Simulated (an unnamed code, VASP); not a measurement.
# FeGe in VASP and in the unnamed code

```
Ge Fe
1.0
     4.66349    0.00000    0.00000
     0.00000    4.66349    0.00000
     0.00000    0.00000    4.66349
Ge Fe
4 4
Cartesian
  3.9267 3.9267 3.9267
  3.0686 0.7368 1.5949
  1.5949 3.0686 0.7368
  0.7368 1.5949 3.0686
  0.6296 0.6296 0.6296
  1.7022 4.0339 2.9613
  2.9613 1.7022 4.0339
  4.0339 2.9613 1.7022
```

Alike in both runs: task single point; functional PBE; k mesh 4 × 4 × 4; occupations gaussian, width 0.0321 eV; no spin polarisation; Hubbard terms Fe d U = 8.0 eV.

|  | VASP | unnamed code |
| --- | --- | --- |
| version | VASP 6.6.1 | unnamed code |
| potentials or method | VASP PAW PBE potentials, release 64 (Ge_d, Fe_sv) | PAW plane waves |
| plane-wave cutoff (eV) | 690 | 420 |
| valence electrons in the cell | 120 | 120 |

The unnamed code gave:

| Item | Value |
| --- | --- |
| gap on the k mesh at the Fermi level (eV) | 1.28 |
| pressure (GPa) | 7.1 |
| rms of the force components (eV/Å) | 0.427 |

Q: What did VASP give for the same quantities?

A: gap on the k mesh at the Fermi level (eV): 1.28; pressure (GPa): 7.5; rms of the force components (eV/Å): 0.395.

The programs project onto different local orbitals, so the same U acts differently, and such runs can settle in different states. Atom by atom the forces differ by 0.033 eV/Å (rms over components).

Time and hardware:

- unnamed code: 24 s of wall time on 1 thread of an Intel Xeon 6975P-C (Granite Rapids), started by `dft run input.yaml --threads 1 --pin off --max-ram 2560MiB --backend cpu --events-out ev --progress --plain --runs-dir out`.

Each run was timed once on a shared host, so it is rough. A time includes anything else that the run computed. The unnamed code was a development build. These times show the scale of the cost.
